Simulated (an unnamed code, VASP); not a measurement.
# PtS2: VASP beside the unnamed code

```
S Pt
1.0
     3.54153    0.00000    0.00000
    -1.77076    3.06705    0.00000
     0.00000    0.00000   22.46706
S Pt
4 2
Direct
  0.66667 0.33333 0.20029
  0.33333 0.66667 0.31083
  0.66667 0.33333 0.47953
  0.00000 0.00000 0.59007
  0.00000 0.00000 0.25556
  0.33333 0.66667 0.53480
```

Alike in both runs: task single point; functional PBE; dispersion D3(BJ); k mesh 9 × 9 × 1; occupations gaussian, width 0.05 eV; no spin polarisation.

```csv
,VASP,unnamed code
version,VASP 6.6.1,unnamed code
potentials or method,"VASP PAW PBE potentials, release 64 (S, Pt)","scalar-relativistic, plane waves, PAW"
plane-wave cutoff (eV),520,420
valence electrons in the cell,44,60
```

```tsv
	VASP	unnamed code	unnamed code less VASP
gap on the k mesh at the Fermi level (eV)	1.61	1.60	-0.005
least direct gap on the mesh (eV)	1.70	1.69	-0.005
rms of the force components (eV/Å)	0.025	0.029	+0.0039
```

VASP's potentials hold 44 valence electrons a cell and the unnamed code's 60, so a difference there can come from the potentials and not from the codes.

Neither program's run includes spin-orbit coupling.

Time and hardware:

- unnamed code: 11 s of wall time on 1 thread of an Arm Neoverse V2, started by `dft run input.yaml --threads 1 --pin off --max-ram 3072MiB --backend cpu --events-out ev --progress --plain --runs-dir out`.

Each run was timed once on a shared host, so it is rough. A time includes anything else that the run computed. The unnamed code was a development build.
